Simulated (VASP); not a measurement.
# Mo4N in VASP: single point with PBEsol

Aim: the single point of Mo4N with PBEsol.

All numbers are computed with VASP 6.6.1; they aren't measurements. Logs are shortened: lines on timing, memory, paths and dates and some standing lists are left out, and cuts for length are marked.

**1. The cell of the first run**

The cell holds a slab with vacuum, 5 atoms: a = 3.129 Å, b = 3.129 Å, c = 20.043 Å, α = 90.00°, β = 90.00°, γ = 90.00°.

**2. Single point, PBEsol**

File INCAR:

```
SYSTEM = Mo4N
PREC = Accurate
ENCUT = 520
EDIFF = 1E-6
ISMEAR = 0
SIGMA = 0.1
LREAL = .FALSE.
LASPH = .TRUE.
NELM = 80
ALGO = Normal
ISIF = 2
LWAVE = .FALSE.
LCHARG = .TRUE.
LDIPOL = .TRUE.
IDIPOL = 3
DIPOL = 0.5 0.5 0.351
GGA = PS
LELF = .TRUE.
LVHAR = .TRUE.
LVACPOTAV = .TRUE.
NBANDS = 38
```

File KPOINTS:

```
regular mesh
0
G
  9 9 1
  0 0 0
```

File POSCAR:

```
Mo4N
1.0
    3.1294301619      0.0000000000      0.0000000000
    0.0000000000      3.1294301619      0.0000000000
    0.0000000000      0.0000000000     20.0433475232
Mo N
4 1
Direct
    0.5000000000      0.5000000000      0.1995674622
    0.0000000000      0.0000000000      0.2776340167
    0.5000000000      0.5000000000      0.3579998484
    0.0000000000      0.0000000000      0.4262435461
    0.2500000000      0.2500000000      0.4917678413
```

Potentials or basis: VASP PAW PBE potentials, release 64 (Mo_sv, N).

Started as:

```console
$ cat potpaw_PBE.64/Mo_sv/POTCAR potpaw_PBE.64/N/POTCAR > POTCAR
$ mpirun -np 1 vasp_std > vasp.out
```

OUTCAR:

```text
SYSTEM = Mo4N
   PREC = Accurate
   ENCUT = 520
   EDIFF = 1E-6
   ISMEAR = 0
   LREAL = .FALSE.
   LASPH = .TRUE.
   NELM = 80
   ISIF = 2
   GGA = PS

 ion  position               nearest neighbor table
   1  0.500  0.500  0.200-   2 2.71   2 2.71   2 2.71   2 2.71   3 3.18
   2  0.000  0.000  0.278-   1 2.71   1 2.71   1 2.71   1 2.71   3 2.74   3 2.74   3 2.74   3 2.74
                             4 2.98
   3  0.500  0.500  0.358-   4 2.60   4 2.60   4 2.60   4 2.60   2 2.74   2 2.74   2 2.74   2 2.74
                             1 3.18
   4  0.000  0.000  0.426-   5 1.72   3 2.60   3 2.60   3 2.60   3 2.60   2 2.98
   5  0.250  0.250  0.492-   4 1.72

  LATTYP: Found a simple tetragonal cell.
 ALAT       =     3.1294301619
 C/A-ratio  =     6.4047914433

  Lattice vectors:

 A1 = (   3.1294301619,   0.0000000000,   0.0000000000)
 A2 = (   0.0000000000,   3.1294301619,   0.0000000000)
 A3 = (   0.0000000000,   0.0000000000,  20.0433475232)

Analysis of symmetry for initial positions (statically):
=====================================================================
 Subroutine PRICEL returns:
 Original cell was already a primitive cell.

 Routine SETGRP: Setting up the symmetry group for a
 simple tetragonal supercell.

 Subroutine GETGRP returns: Found  2 space group operations
 (whereof  2 operations were pure point group operations)
 out of a pool of 16 trial point group operations.

The static configuration has the point symmetry C_1h.

Analysis of symmetry for dynamics (positions and initial velocities):
=====================================================================
 Subroutine PRICEL returns:
 Original cell was already a primitive cell.

 Routine SETGRP: Setting up the symmetry group for a
 simple tetragonal supercell.

 Subroutine GETGRP returns: Found  2 space group operations
 (whereof  2 operations were pure point group operations)
 out of a pool of 16 trial point group operations.

The dynamic configuration has the point symmetry C_1h.

 Subroutine INISYM returns: Found  2 space group operations
 (whereof  2 operations are pure point group operations),
 and found     1 'primitive' translations

----------------------------------------------------------------------------------------

                                     Primitive cell

  volume of cell :     196.2912

  direct lattice vectors                    reciprocal lattice vectors
     3.129430162  0.000000000  0.000000000     0.319546994  0.000000000  0.000000000
     0.000000000  3.129430162  0.000000000     0.000000000  0.319546994  0.000000000
     0.000000000  0.000000000 20.043347523     0.000000000  0.000000000  0.049891866

  length of vectors
     3.129430162  3.129430162 20.043347523     0.319546994  0.319546994  0.049891866

  position of ions in fractional coordinates (direct lattice)
     0.500000000  0.500000000  0.199567462
     0.000000000  0.000000000  0.277634017
     0.500000000  0.500000000  0.357999848
     0.000000000  0.000000000  0.426243546
     0.250000000  0.250000000  0.491767841

  ion indices of the primitive-cell ions
   primitive index   ion index
                 1           1
                 2           2
                 3           3
                 4           4
                 5           5

----------------------------------------------------------------------------------------

 KPOINTS: regular mesh

Automatic generation of k-mesh.
 Grid dimensions read from file:
 generate k-points for:    9    9    1

 Generating k-lattice:

  Cartesian coordinates                     Fractional coordinates (reciprocal lattice)
     0.035505222  0.000000000  0.000000000     0.111111111  0.000000000  0.000000000
     0.000000000  0.035505222  0.000000000     0.000000000  0.111111111  0.000000000
     0.000000000  0.000000000  0.049891866     0.000000000  0.000000000  1.000000000

  Length of vectors
     0.035505222  0.035505222  0.049891866

  Shift w.r.t. Gamma in fractional coordinates (k-lattice)
     0.000000000  0.000000000  0.000000000

 Subroutine IBZKPT returns following result:
 ===========================================

 Found     25 irreducible k-points:

 Following reciprocal coordinates:
            Coordinates               Weight
  0.000000  0.000000  0.000000      1.000000
  0.111111  0.000000  0.000000      4.000000
  0.222222  0.000000  0.000000      4.000000
  0.333333  0.000000  0.000000      4.000000
  0.444444  0.000000  0.000000      4.000000
  0.111111  0.111111  0.000000      2.000000
[... 16 lines left out ...]
 -0.333333  0.444444  0.000000      4.000000
  0.444444  0.444444  0.000000      2.000000
   k-points           NKPTS =     25   k-points in BZ     NKDIM =     25   number of bands    NBANDS=     38
   number of dos      NEDOS =    301   number of ions     NIONS =      5
   total plane-waves  NPLWV =  86400
   dimension x,y,z NGX =    24 NGY =   24 NGZ =  150
   dimension x,y,z NGXF=    48 NGYF=   48 NGZF=  300
   ions per type =               4   1
   NGX,Y,Z   is equivalent  to a cutoff of  12.75, 12.75, 12.44 a.u.
   NGXF,Y,Z  is equivalent  to a cutoff of  25.50, 25.50, 24.88 a.u.
 SYSTEM =  Mo4N
   PREC   = accura    normal or accurate (medium, high low for compatibility)
   ISTART =      0    job   : 0-new  1-cont  2-samecut
   ICHARG =      2    charge: 1-file 2-atom 10-const
   ISPIN  =      1    spin polarized calculation?
   LNONCOLLINEAR =      F non collinear calculations
   LSORBIT =      F    spin-orbit coupling
   LASPH  =      T    aspherical Exc in radial PAW
   ENCUT  =  520.0 eV  38.22 Ry    6.18 a.u.   5.82  5.82 37.27*2*pi/ulx,y,z
   NELM   =     80;   NELMIN=  2; NELMDL= -5     # of ELM steps
   EDIFF  = 0.1E-05   stopping-criterion for ELM
   LREAL  =      F    real-space projection
   EDIFFG = 0.1E-04   stopping-criterion for IOM
   NSW    =      0    number of steps for IOM
   IBRION =     -1    ionic relax: 0-MD 1-quasi-New 2-CG
   NFREE  =      0    steps in history (QN), initial steepest desc. (CG)
   ISIF   =      2    stress and relaxation
   ISYM   =      2    0-nonsym 1-usesym 2-fastsym
   POTIM  = 0.5000    time-step for ionic-motion
   TEBEG  =    0.0;   TEEND  =   0.0 temperature during run
   PSTRESS=    0.0 pullay stress
   NELECT =      61.0000    total number of electrons
   NUPDOWN=      -1.0000    fix difference up-down
   EMIN   =  10.00;   EMAX   =-10.00  energy-range for DOS
   EFERMI =   0.00;   METHOD = LEGACY
   ISMEAR =     0;   SIGMA  =   0.10  broadening in eV -4-tet -1-fermi 0-gaus
   EFERMI_NEDOS =   21; number of points for ismear=-14 and -15
   IALGO  =     38    algorithm
   IMIX   =      4    mixing-type and parameters
     AMIX     =   0.40;   BMIX     =  1.00
     AMIX_MAG =   1.60;   BMIX_MAG =  1.00
  volume/ion in A,a.u.               =      39.26       264.93
  Fermi-wavevector in a.u.,A,eV,Ry     =   1.108880  2.095479 16.729923  1.229615
  Thomas-Fermi vector in A             =   2.245413
   LORBIT       =      0    0 simple, 1 ext, 2 COOP (PROOUT), +10 PAW based schemes
   GGA     = PS    functional components
   LHFCALC =     F    Hartree Fock is set to
   AEXX    =    0.0000 exact exchange contribution
   IVDW    =     0    specifies the selected vdW correction
   LEPSILON=     F    determine dielectric tensor
   LRPA    =     F    only Hartree local field effects (RPA)
 non-spin polarized calculation
 Gauss-broadening in eV      SIGMA  =   0.10
  energy-cutoff  :      520.00
  volume of cell :      196.29
 maximum number of plane-waves:      5322
   NGX = 11   NGY = 11   NGZ = 75

 dipolmoment           0.000000      0.000000     -0.381932 electrons x Angstroem

 number of electron      60.9999997 magnetization

 dipolmoment           0.000000      0.000000      0.157707 electrons x Angstroem

 Free energy of the ion-electron system (eV)
  ---------------------------------------------------
  ext. energy  EPLUGINS =         0.00000000
  ---------------------------------------------------
  free energy    TOTEN  =       -50.54514021 eV

  energy without entropy =      -50.51960496  energy(sigma->0) =      -50.53237259

 E-fermi :   0.5954     XC(G=0):  -5.7269

 val. band max:        0.5884544829   @ k =   0.3333   0.0000   0.0000
 cond. band min:       0.6126757794   @ k =  -0.1111   0.4444   0.0000
 fundamental gap:      0.0242212965
 Fermi energy:         0.5953828217

 k-point     1 :       0.0000    0.0000    0.0000
  band No.  band energies     occupation
      1     -60.3615      2.00000
      2     -60.2070      2.00000
      3     -59.9695      2.00000
      4     -59.8853      2.00000
      5     -34.9060      2.00000
      6     -34.6529      2.00000
[... 30 lines left out ...]
     37       2.9462      0.00000
     38       3.1635      0.00000

 k-point     2 :       0.1111    0.0000    0.0000
  band No.  band energies     occupation
      1     -60.3454      2.00000
      2     -60.1992      2.00000
      3     -59.9720      2.00000
      4     -59.8966      2.00000
      5     -34.9378      2.00000
      6     -34.7047      2.00000
[... 30 lines left out ...]
     37       2.6284      0.00000
     38       2.9268      0.00000

 k-point     3 :       0.2222    0.0000    0.0000
  band No.  band energies     occupation
      1     -60.3003      2.00000
      2     -60.1778      2.00000
      3     -59.9797      2.00000
      4     -59.9299      2.00000
      5     -35.0260      2.00000
      6     -34.8162      2.00000
[... 30 lines left out ...]
     37       2.5625      0.00000
     38       2.8925      0.00000

 k-point     4 :       0.3333    0.0000    0.0000
  band No.  band energies     occupation
      1     -60.2353      2.00000
      2     -60.1489      2.00000
      3     -59.9951      2.00000
      4     -59.9793      2.00000
      5     -35.1209      2.00000
      6     -34.9387      2.00000
[... 30 lines left out ...]
     37       2.8573      0.00000
     38       3.1970      0.00000
[... 703 lines left out ...]
      4     -59.9842      2.00000
      5     -35.1554      2.00000
      6     -34.9833      2.00000
[... 30 lines left out ...]
     37       3.2981      0.00000
     38       3.5580      0.00000

 k-point    23 :      -0.3333    0.4444    0.0000
  band No.  band energies     occupation
      1     -60.1479      2.00000
      2     -60.0871      2.00000
      3     -60.0497      2.00000
      4     -59.9842      2.00000
      5     -35.1815      2.00000
      6     -34.9560      2.00000
[... 30 lines left out ...]
     37       3.2859      0.00000
     38       3.5578      0.00000

 k-point    24 :       0.4444    0.4444    0.0000
  band No.  band energies     occupation
      1     -60.1404      2.00000
      2     -60.0742      2.00000
      3     -60.0535      2.00000
      4     -59.9799      2.00000
      5     -35.2080      2.00000
      6     -35.0467      2.00000
[... 30 lines left out ...]
     37       3.1822      0.00000
     38       3.3941      0.00000

 [... further k-points ...]

------------------------ aborting loop because EDIFF is reached ----------------------------------------

  FORCE on cell =-STRESS in cart. coord.  units (eV):
  Direction    XX          YY          ZZ          XY          YZ          ZX
  --------------------------------------------------------------------------------------
  -------------------------------------------------------------------------------------
  Total       -1.8733588     -1.8733588      0.2409844      1.7275169      2.1138136      2.1138164
  in kB      -15.2908196    -15.2908196      1.9669741     14.1004218     17.2534713     17.2534939
  external PRESSURE =      -9.5382217 kB  Pullay stress =       0.0000000 kB

 VOLUME and BASIS-vectors are now :
 -----------------------------------------------------------------------------
  energy-cutoff  :      520.00
  volume of cell :      196.29
      direct lattice vectors                 reciprocal lattice vectors
     3.129430162  0.000000000  0.000000000     0.319546994  0.000000000  0.000000000
     0.000000000  3.129430162  0.000000000     0.000000000  0.319546994  0.000000000
     0.000000000  0.000000000 20.043347523     0.000000000  0.000000000  0.049891866

 POSITION                                       TOTAL-FORCE (eV/Angst)
 -----------------------------------------------------------------------------------
      1.56472      1.56472      4.00000        -0.029573     -0.029573      1.902418
      0.00000      0.00000      5.56472         0.192765      0.192765     -1.823945
      1.56472      1.56472      7.17552        -0.728731     -0.728731     -2.459660
      0.00000      0.00000      8.54335        -0.621786     -0.621786      2.289313
      0.78236      0.78236      9.85667         1.187325      1.187325      0.091874
 -----------------------------------------------------------------------------------
    total drift:                               -0.000041     -0.000041      0.000469

  FREE ENERGIE OF THE ION-ELECTRON SYSTEM (eV)
  ---------------------------------------------------
  free  energy   TOTEN  =       -50.5451402102 eV

  energy  without entropy=      -50.5196049641  energy(sigma->0) =      -50.53237259

 vacuum level on the upper side and lower side of the slab         7.513         4.599
```

Run time: 5.2 min. Hardware: 1 thread of AMD EPYC 7R13, shared host; peak memory 0.36 GiB.

Results:

- Free energy: -50.5451 eV
- Largest force: 2.667 eV/Å
- Band gap on the k mesh: zero (an odd number of electrons rules out a gap without spin polarisation)

Forces on the atoms (eV/Å):
```
Mo  -0.030 -0.030  1.902
Mo   0.193  0.193 -1.824
Mo  -0.729 -0.729 -2.460
Mo  -0.622 -0.622  2.289
N    1.187  1.187  0.092
```

Levels at points of the mesh, in eV from the Fermi level:
| k point | band 28 | band 29 | band 30 | band 31 | band 32 | band 33 | band 34 | band 35 |
| --- | --- | --- | --- | --- | --- | --- | --- | --- |
| (0.00, 0.00, 0.00) | -0.97 | -0.59 | -0.12 | -0.03 | 0.19 | 0.36 | 0.85 | 0.90 |

Caveat: the PAW data sets were made with another functional, which shifts forces and pressure a little.

The gap in the log of VASP goes by the Fermi energy; the results here count the filled bands.